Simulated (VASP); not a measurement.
# Zr (P6/mmm) in VASP: a series of runs

Zr is run at these levels: PBE; tasks: single point.

Program: VASP 6.6.1. These are calculated values, not measurements. Logs are shortened: lines on timing, memory, paths and dates and some standing lists are left out, and cuts for length are marked.

### 1 The cell of the first run

Symmetry: P6/mmm, No. 191, hexagonal system. Conventional cell: a = 5.047 Å, b = 5.047 Å, c = 3.145 Å, α = 90.00°, β = 90.00°, γ = 120.00°. Zr (site symmetry 6/mmm) has 14 Zr at 3.14 to 3.31 Å within 4.1 Å. Within 3.8 Å of Zr (site symmetry -6m2) lie 11 Zr at 2.91 to 3.31 Å.

This isn't the form of Zr at room conditions, which is hcp.

### 2 Single point, PBE (23.12 Å³/atom)

INCAR reads:

```
SYSTEM = Zr
PREC = Accurate
ENCUT = 520
EDIFF = 1E-7
ISMEAR = -1
SIGMA = 0.1
LREAL = .False.
LASPH = .True.
NELM = 60
ALGO = Normal
ISIF = 2
LWAVE = .False.
LCHARG = .True.
GGA = PE
LELF = .True.
LVHAR = .True.
NBANDS = 25
```

KPOINTS reads:

```
regular mesh
0
Gamma
  8 8 11
  0 0 0
```

POSCAR reads:

```
Zr
1.0
    5.0470108581      0.0000000000      0.0000000000
   -2.5235054290      4.3708396163      0.0000000000
    0.0000000000      0.0000000000      3.1446161840
Zr
3
Direct
    0.0000000000      1.0000000000      1.0000000000
    0.3333333333      0.6666666667      0.5000000000
    0.6666666667      0.3333333333      0.5000000000
```

Potentials or basis: VASP PAW PBE potentials, release 64 (Zr_sv).

Run with:

```
$ cat potpaw_PBE.64/Zr_sv/POTCAR > POTCAR
$ mpirun -np 1 vasp_std > vasp.out
```

OUTCAR:

```text
SYSTEM = Zr
   PREC = Accurate
   ENCUT = 520
   EDIFF = 1E-7
   ISMEAR = -1
   LREAL = .False.
   LASPH = .True.
   NELM = 60
   ISIF = 2
   GGA = PE

 ion  position               nearest neighbor table
   1  0.000  0.000  0.000-   2 3.31   3 3.31   2 3.31   3 3.31   2 3.31   2 3.31   3 3.31   3 3.31
                             3 3.31   3 3.31   2 3.31   2 3.31
   2  0.333  0.667  0.500-   3 2.91   3 2.91   3 2.91   1 3.31   1 3.31   1 3.31   1 3.31   1 3.31
                             1 3.31
   3  0.667  0.333  0.500-   2 2.91   2 2.91   2 2.91   1 3.31   1 3.31   1 3.31   1 3.31   1 3.31
                             1 3.31

  LATTYP: Found a hexagonal cell.
 ALAT       =     5.0470108581
 C/A-ratio  =     0.6230650721

  Lattice vectors:

 A1 = (   5.0470108581,   0.0000000000,   0.0000000000)
 A2 = (  -2.5235054290,   4.3708396163,   0.0000000000)
 A3 = (   0.0000000000,   0.0000000000,   3.1446161840)

Analysis of symmetry for initial positions (statically):
=====================================================================
 Subroutine PRICEL returns:
 Original cell was already a primitive cell.

 Routine SETGRP: Setting up the symmetry group for a
 hexagonal supercell.

 Subroutine GETGRP returns: Found 24 space group operations
 (whereof 24 operations were pure point group operations)
 out of a pool of 24 trial point group operations.

The static configuration has the point symmetry D_6h.

Analysis of symmetry for dynamics (positions and initial velocities):
=====================================================================
 Subroutine PRICEL returns:
 Original cell was already a primitive cell.

 Routine SETGRP: Setting up the symmetry group for a
 hexagonal supercell.

 Subroutine GETGRP returns: Found 24 space group operations
 (whereof 24 operations were pure point group operations)
 out of a pool of 24 trial point group operations.

The dynamic configuration has the point symmetry D_6h.

 Subroutine INISYM returns: Found 24 space group operations
 (whereof 24 operations are pure point group operations),
 and found     1 'primitive' translations

----------------------------------------------------------------------------------------

                                     Primitive cell

  volume of cell :      69.3692

  direct lattice vectors                    reciprocal lattice vectors
[... 87 lines left out ...]
   ENCUT  =  520.0 eV  38.22 Ry    6.18 a.u.   9.38  9.38  5.85*2*pi/ulx,y,z
   NELM   =     60;   NELMIN=  2; NELMDL= -5     # of ELM steps
   EDIFF  = 0.1E-06   stopping-criterion for ELM
   LREAL  =      F    real-space projection
   EDIFFG = 0.1E-05   stopping-criterion for IOM
   NSW    =      0    number of steps for IOM
   IBRION =     -1    ionic relax: 0-MD 1-quasi-New 2-CG
   NFREE  =      0    steps in history (QN), initial steepest desc. (CG)
   ISIF   =      2    stress and relaxation
   ISYM   =      2    0-nonsym 1-usesym 2-fastsym
   POTIM  = 0.5000    time-step for ionic-motion
   TEBEG  =    0.0;   TEEND  =   0.0 temperature during run
   PSTRESS=    0.0 pullay stress
   NELECT =      36.0000    total number of electrons
   NUPDOWN=      -1.0000    fix difference up-down
   EMIN   =  10.00;   EMAX   =-10.00  energy-range for DOS
   EFERMI =   0.00;   METHOD = LEGACY
   ISMEAR =    -1;   SIGMA  =   0.10  broadening in eV -4-tet -1-fermi 0-gaus
   EFERMI_NEDOS =   21; number of points for ismear=-14 and -15
   IALGO  =     38    algorithm
   IMIX   =      4    mixing-type and parameters
     AMIX     =   0.40;   BMIX     =  1.00
     AMIX_MAG =   1.60;   BMIX_MAG =  1.00
  volume/ion in A,a.u.               =      23.12       156.04
  Fermi-wavevector in a.u.,A,eV,Ry     =   1.315589  2.486102 23.548599  1.730773
  Thomas-Fermi vector in A             =   2.445761
   LORBIT       =      0    0 simple, 1 ext, 2 COOP (PROOUT), +10 PAW based schemes
   GGA     = PE    functional components
   LHFCALC =     F    Hartree Fock is set to
   AEXX    =    0.0000 exact exchange contribution
   IVDW    =     0    specifies the selected vdW correction
   LEPSILON=     F    determine dielectric tensor
   LRPA    =     F    only Hartree local field effects (RPA)
 non-spin polarized calculation
  energy-cutoff  :      520.00
  volume of cell :       69.37
 maximum number of plane-waves:      1887
 NGX is ok and might be reduce to    40

 number of electron      36.0000000 magnetization

 Free energy of the ion-electron system (eV)
  ---------------------------------------------------
  ext. energy  EPLUGINS =         0.00000000
  ---------------------------------------------------
  free energy    TOTEN  =       -25.60898054 eV

  energy without entropy =      -25.50924196  energy(sigma->0) =      -25.55911125

 E-fermi :   8.9170     XC(G=0): -11.1112

 val. band max:        8.9138551264   @ k =   0.1250   0.1250   0.0000
 cond. band min:       8.9246833883   @ k =   0.3750   0.0000   0.0000
 fundamental gap:      0.0108282618
 Fermi energy:         8.9170441459

 k-point     1 :       0.0000    0.0000    0.0000
  band No.  band energies     occupation
      1     -39.9221      2.00000
      2     -39.6651      2.00000
      3     -39.4762      2.00000
      4     -18.0565      2.00000
      5     -18.0565      2.00000
      6     -18.0510      2.00000
[... 661 lines left out ...]
     24      11.6359      0.00000
     25      12.1240      0.00000

 [... further k-points ...]

------------------------ aborting loop because EDIFF is reached ----------------------------------------

  FORCE on cell =-STRESS in cart. coord.  units (eV):
  Direction    XX          YY          ZZ          XY          YZ          ZX
  --------------------------------------------------------------------------------------
  -------------------------------------------------------------------------------------
  Total        0.0253401      0.0253401      0.0135394      0.0000000      0.0000000     -0.0000000
  in kB        0.5852653      0.5852653      0.3127107      0.0000000      0.0000000     -0.0000000
  external PRESSURE =       0.4944138 kB  Pullay stress =       0.0000000 kB

 VOLUME and BASIS-vectors are now :
 -----------------------------------------------------------------------------
  energy-cutoff  :      520.00
  volume of cell :       69.37
      direct lattice vectors                 reciprocal lattice vectors
     5.047010858  0.000000000  0.000000000     0.198137081  0.114394497  0.000000000
    -2.523505429  4.370839616  0.000000000     0.000000000  0.228788994  0.000000000
     0.000000000  0.000000000  3.144616184     0.000000000  0.000000000  0.318003833

 POSITION                                       TOTAL-FORCE (eV/Angst)
 -----------------------------------------------------------------------------------
      0.00000      0.00000      0.00000         0.000000      0.000000      0.000000
     -0.00000      2.91389      1.57231        -0.000000      0.000000     -0.000000
      2.52351      1.45695      1.57231         0.000000     -0.000000      0.000000
 -----------------------------------------------------------------------------------
    total drift:                                0.000000      0.000000      0.000000

  FREE ENERGIE OF THE ION-ELECTRON SYSTEM (eV)
  ---------------------------------------------------
  free  energy   TOTEN  =       -25.6089805378 eV

  energy  without entropy=      -25.5092419573  energy(sigma->0) =      -25.55911125
```

It took 83 s on 1 thread of Intel Xeon 8481C, shared host; peak memory 0.23 GiB.

Results:

```yaml
Free_energy: -25.6090 eV
Pressure: 0.0 GPa
Band_gap_on_the_k_mesh: zero (bands 18 and 19 overlap by 0.53 eV)
```

### 3 Single point, PBE (24.05 Å³/atom)

This run uses another cell than the first one, of 24.05 Å³/atom.

INCAR reads:

```
  ALGO = Normal
  EDIFF = 1E-6
  ENCUT = 520
  GGA = PE
  ISIF = 2
  ISMEAR = -1
  LASPH = True
  LCHARG = True
  LELF = True
  LREAL = False
  LVHAR = True
  LWAVE = False
  NBANDS = 25
  NELM = 100
  PREC = Accurate
  SIGMA = 0.1
```

KPOINTS reads:

```
k-points
0
Gamma
  8 8 11
```

POSCAR reads:

```
Zr
1.0
    5.1134265121      0.0000000000      0.0000000000
   -2.5567132560      4.4283572598      0.0000000000
    0.0000000000      0.0000000000      3.1859974583
Zr
3
Direct
    0.0000000000      1.0000000000      1.0000000000
    0.3333333333      0.6666666667      0.5000000000
    0.6666666667      0.3333333333      0.5000000000
```

Potentials or basis: VASP PAW PBE potentials, release 64 (Zr_sv).

Run with:

```
$ cat potpaw_PBE.64/Zr_sv/POTCAR > POTCAR
$ mpirun -np 1 vasp_std > vasp.out
```

OUTCAR:

```text
EDIFF = 1E-6
   ENCUT = 520
   GGA = PE
   ISIF = 2
   ISMEAR = -1
   LASPH = True
   LREAL = False
   NELM = 100
   PREC = Accurate

 ion  position               nearest neighbor table
   1  0.000  0.000  0.000-   2 3.35   3 3.35   2 3.35   3 3.35   2 3.35   2 3.35   3 3.35   3 3.35
                             3 3.35   3 3.35   2 3.35   2 3.35
   2  0.333  0.667  0.500-   3 2.95   3 2.95   3 2.95   1 3.35   1 3.35   1 3.35   1 3.35   1 3.35
                             1 3.35
   3  0.667  0.333  0.500-   2 2.95   2 2.95   2 2.95   1 3.35   1 3.35   1 3.35   1 3.35   1 3.35
                             1 3.35

  LATTYP: Found a hexagonal cell.
 ALAT       =     5.1134265121
 C/A-ratio  =     0.6230650721

  Lattice vectors:

 A1 = (   5.1134265121,   0.0000000000,   0.0000000000)
 A2 = (  -2.5567132560,   4.4283572598,   0.0000000000)
 A3 = (   0.0000000000,   0.0000000000,   3.1859974583)

Analysis of symmetry for initial positions (statically):
=====================================================================
 Subroutine PRICEL returns:
 Original cell was already a primitive cell.

 Routine SETGRP: Setting up the symmetry group for a
 hexagonal supercell.

 Subroutine GETGRP returns: Found 24 space group operations
 (whereof 24 operations were pure point group operations)
 out of a pool of 24 trial point group operations.

The static configuration has the point symmetry D_6h.

Analysis of symmetry for dynamics (positions and initial velocities):
=====================================================================
 Subroutine PRICEL returns:
 Original cell was already a primitive cell.

 Routine SETGRP: Setting up the symmetry group for a
 hexagonal supercell.

 Subroutine GETGRP returns: Found 24 space group operations
 (whereof 24 operations were pure point group operations)
 out of a pool of 24 trial point group operations.

The dynamic configuration has the point symmetry D_6h.

 Subroutine INISYM returns: Found 24 space group operations
 (whereof 24 operations are pure point group operations),
 and found     1 'primitive' translations

----------------------------------------------------------------------------------------

                                     Primitive cell

  volume of cell :      72.1440

  direct lattice vectors                    reciprocal lattice vectors
     5.113426512  0.000000000  0.000000000     0.195563581  0.112908686  0.000000000
    -2.556713256  4.428357260  0.000000000     0.000000000  0.225817372  0.000000000
     0.000000000  0.000000000  3.185997458     0.000000000  0.000000000  0.313873446

  length of vectors
     5.113426512  5.113426512  3.185997458     0.225817372  0.225817372  0.313873446

  position of ions in fractional coordinates (direct lattice)
     0.000000000  0.000000000  0.000000000
     0.333333333  0.666666667  0.500000000
     0.666666667  0.333333333  0.500000000

  ion indices of the primitive-cell ions
   primitive index   ion index
                 1           1
                 2           2
                 3           3

----------------------------------------------------------------------------------------

 KPOINTS: k-points

Automatic generation of k-mesh.
 Grid dimensions read from file:
 generate k-points for:    8    8   11

 Generating k-lattice:

  Cartesian coordinates                     Fractional coordinates (reciprocal lattice)
     0.024445448  0.014113586  0.000000000     0.125000000 -0.000000000  0.000000000
     0.000000000  0.028227172  0.000000000     0.000000000  0.125000000  0.000000000
     0.000000000  0.000000000  0.028533950     0.000000000  0.000000000  0.090909091

  Length of vectors
     0.028227172  0.028227172  0.028533950

  Shift w.r.t. Gamma in fractional coordinates (k-lattice)
     0.000000000  0.000000000  0.000000000

 Subroutine IBZKPT returns following result:
 ===========================================

 Found     60 irreducible k-points:

 Following reciprocal coordinates:
            Coordinates               Weight
  0.000000  0.000000  0.000000      1.000000
  0.125000  0.000000  0.000000      6.000000
  0.250000  0.000000  0.000000      6.000000
  0.375000  0.000000  0.000000      6.000000
  0.500000  0.000000  0.000000      3.000000
  0.125000  0.125000  0.000000      6.000000
[... 16 lines left out ...]
  0.250000  0.000000  0.181818     12.000000
  0.375000  0.000000  0.181818     12.000000
 [... further k-points ...]
   k-points           NKPTS =     60   k-points in BZ     NKDIM =     60   number of bands    NBANDS=     25
   number of dos      NEDOS =    301   number of ions     NIONS =      3
   total plane-waves  NPLWV =  38400
   dimension x,y,z NGX =    40 NGY =   40 NGZ =   24
   dimension x,y,z NGXF=    80 NGYF=   80 NGZF=   48
   ions per type =               3
   NGX,Y,Z   is equivalent  to a cutoff of  13.00, 13.00, 12.52 a.u.
   NGXF,Y,Z  is equivalent  to a cutoff of  26.01, 26.01, 25.05 a.u.
 SYSTEM =  unknown system
   PREC   = accura    normal or accurate (medium, high low for compatibility)
   ISTART =      0    job   : 0-new  1-cont  2-samecut
   ICHARG =      2    charge: 1-file 2-atom 10-const
   ISPIN  =      1    spin polarized calculation?
   LNONCOLLINEAR =      F non collinear calculations
   LSORBIT =      F    spin-orbit coupling
   LASPH  =      T    aspherical Exc in radial PAW
   ENCUT  =  520.0 eV  38.22 Ry    6.18 a.u.   9.51  9.51  5.92*2*pi/ulx,y,z
   NELM   =    100;   NELMIN=  2; NELMDL= -5     # of ELM steps
   EDIFF  = 0.1E-05   stopping-criterion for ELM
   LREAL  =      F    real-space projection
   EDIFFG = 0.1E-04   stopping-criterion for IOM
   NSW    =      0    number of steps for IOM
   IBRION =     -1    ionic relax: 0-MD 1-quasi-New 2-CG
   NFREE  =      0    steps in history (QN), initial steepest desc. (CG)
   ISIF   =      2    stress and relaxation
   ISYM   =      2    0-nonsym 1-usesym 2-fastsym
   POTIM  = 0.5000    time-step for ionic-motion
   TEBEG  =    0.0;   TEEND  =   0.0 temperature during run
   PSTRESS=    0.0 pullay stress
   NELECT =      36.0000    total number of electrons
   NUPDOWN=      -1.0000    fix difference up-down
   EMIN   =  10.00;   EMAX   =-10.00  energy-range for DOS
   EFERMI =   0.00;   METHOD = LEGACY
   ISMEAR =    -1;   SIGMA  =   0.10  broadening in eV -4-tet -1-fermi 0-gaus
   EFERMI_NEDOS =   21; number of points for ismear=-14 and -15
   IALGO  =     38    algorithm
   IMIX   =      4    mixing-type and parameters
     AMIX     =   0.40;   BMIX     =  1.00
     AMIX_MAG =   1.60;   BMIX_MAG =  1.00
  volume/ion in A,a.u.               =      24.05       162.28
  Fermi-wavevector in a.u.,A,eV,Ry     =   1.298501  2.453811 22.940850  1.686105
  Thomas-Fermi vector in A             =   2.429825
   LORBIT       =      0    0 simple, 1 ext, 2 COOP (PROOUT), +10 PAW based schemes
   GGA     = PE    functional components
   LHFCALC =     F    Hartree Fock is set to
   AEXX    =    0.0000 exact exchange contribution
   IVDW    =     0    specifies the selected vdW correction
   LEPSILON=     F    determine dielectric tensor
   LRPA    =     F    only Hartree local field effects (RPA)
 non-spin polarized calculation
  energy-cutoff  :      520.00
  volume of cell :       72.14
 maximum number of plane-waves:      1974
 NGX is ok and might be reduce to    40

 number of electron      36.0000000 magnetization

 Free energy of the ion-electron system (eV)
  ---------------------------------------------------
  ext. energy  EPLUGINS =         0.00000000
  ---------------------------------------------------
  free energy    TOTEN  =       -25.58002911 eV

  energy without entropy =      -25.47668347  energy(sigma->0) =      -25.52835629

 E-fermi :   8.4906     XC(G=0): -10.9340

 val. band max:        8.4615405346   @ k =   0.1250   0.0000   0.0000
 cond. band min:       8.5081172644   @ k =   0.3750   0.0000   0.0000
 fundamental gap:      0.0465767298
 Fermi energy:         8.4906499578

 k-point     1 :       0.0000    0.0000    0.0000
  band No.  band energies     occupation
      1     -40.4506      2.00000
      2     -40.1783      2.00000
      3     -40.0116      2.00000
      4     -18.5508      2.00000
      5     -18.5508      2.00000
      6     -18.5142      2.00000
[... 661 lines left out ...]
     24      11.1074      0.00000
     25      11.5696      0.00000

 [... further k-points ...]

------------------------ aborting loop because EDIFF is reached ----------------------------------------

  FORCE on cell =-STRESS in cart. coord.  units (eV):
  Direction    XX          YY          ZZ          XY          YZ          ZX
  --------------------------------------------------------------------------------------
  -------------------------------------------------------------------------------------
  Total       -1.5340348     -1.5340348     -1.5778783     -0.0000000      0.0000000     -0.0000000
  in kB      -34.0679267    -34.0679267    -35.0416041     -0.0000000      0.0000000     -0.0000000
  external PRESSURE =     -34.3924859 kB  Pullay stress =       0.0000000 kB

 VOLUME and BASIS-vectors are now :
 -----------------------------------------------------------------------------
  energy-cutoff  :      520.00
  volume of cell :       72.14
      direct lattice vectors                 reciprocal lattice vectors
     5.113426512  0.000000000  0.000000000     0.195563581  0.112908686  0.000000000
    -2.556713256  4.428357260  0.000000000     0.000000000  0.225817372  0.000000000
     0.000000000  0.000000000  3.185997458     0.000000000  0.000000000  0.313873446

 POSITION                                       TOTAL-FORCE (eV/Angst)
 -----------------------------------------------------------------------------------
      0.00000      0.00000      0.00000        -0.000000      0.000000      0.000000
     -0.00000      2.95224      1.59300         0.000000      0.000000     -0.000000
      2.55671      1.47612      1.59300        -0.000000     -0.000000      0.000000
 -----------------------------------------------------------------------------------
    total drift:                                0.000000      0.000000      0.000000

  FREE ENERGIE OF THE ION-ELECTRON SYSTEM (eV)
  ---------------------------------------------------
  free  energy   TOTEN  =       -25.5800291068 eV

  energy  without entropy=      -25.4766834704  energy(sigma->0) =      -25.52835629
```

It took 77 s on 1 thread of Intel Xeon 8481C, shared host; peak memory 0.23 GiB.

What came out:

| Property | Result |
| --- | --- |
| Free energy | -25.5800 eV |
| Pressure | -3.4 GPa |
| Band gap on the k mesh | zero (bands 18 and 19 overlap by 0.49 eV) |

Caveat: the cell stands under tension.

[end of part 1 of 2]

The gap in the log of VASP goes by the Fermi energy; the results here count the filled bands.